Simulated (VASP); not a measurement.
Write the native input for VASP 6.6.1 that does the following.

```
Task                   : single point
Functional             : PBE
Potentials or basis    : VASP PAW PBE potentials, release 64 (Dy_3, Be, F), 4f in core
Cutoff                 : 600 eV
k mesh                 : 6 × 6 × 4
Occupations            : gaussian, width 0.1 eV
Spin                   : no spin polarisation
Dipole correction      : no
Further INCAR settings : ALGO = Normal; EDIFF = 1e-06; NBANDS = 22
```

The structure of DyBe2F2 lies in POSCAR:

```
DyBe2F2
1.0
    3.6715246300      0.0000000000      0.0000000000
   -1.8357623100      3.1796336000      0.0000000000
    0.0000000000      0.0000000000      6.1585561200
Dy Be F
1 2 2
Direct
    0.0000000000      0.0000000000      0.0000000000
    0.6666666700      0.3333333300      0.0000000000
    0.3333333300      0.6666666700      0.5000000000
    0.0000000000      0.0000000000      0.6396430900
    0.0000000000      0.0000000000      0.3603569100
```

The cell was generated, and may not be a known phase.

One way to write it, as run:

INCAR

```
SYSTEM = DyBe2F2
PREC = Accurate ; ENCUT = 600
EDIFF = 1E-6 ; ISMEAR = 0
SIGMA = 0.1 ; LREAL = .FALSE.
LASPH = .TRUE. ; NELM = 200
ALGO = Normal ; ISIF = 2
LWAVE = .FALSE. ; LCHARG = .FALSE.
GGA = PE ; NBANDS = 22
GGA_COMPAT = .FALSE. ; LMAXMIX = 6
```

KPOINTS

```
regular mesh
0
G
  6 6 4
  0 0 0
```

Potentials or basis: VASP PAW PBE potentials, release 64 (Dy_3, Be, F), 4f in core.

The run is started by

```sh
$ cat potpaw_PBE.64/Dy_3/POTCAR potpaw_PBE.64/Be/POTCAR potpaw_PBE.64/F/POTCAR > POTCAR
$ mpirun -np 1 vasp_std > vasp.out
```

It gave:

* Pressure: 27.4 GPa
* Largest force: 8.505 eV/Å
* Band gap on the k mesh: zero (an odd number of electrons rules out a gap without spin polarisation)

Caveat: the stress differs along the axes, from 24 to 34 GPa; spin-orbit coupling is left out, which moves the levels of the heavy elements; the 4f electrons are frozen in the core, so they carry no moment and show no levels; the run has no spin polarisation; forces of over 1 eV/Å act on the atoms, so gaps and moduli don't describe the material at rest.

It took 24 s on 1 thread of AMD EPYC 9R45 96-Core Processor (Zen 5), on a shared host, peak memory 0.19 GiB.
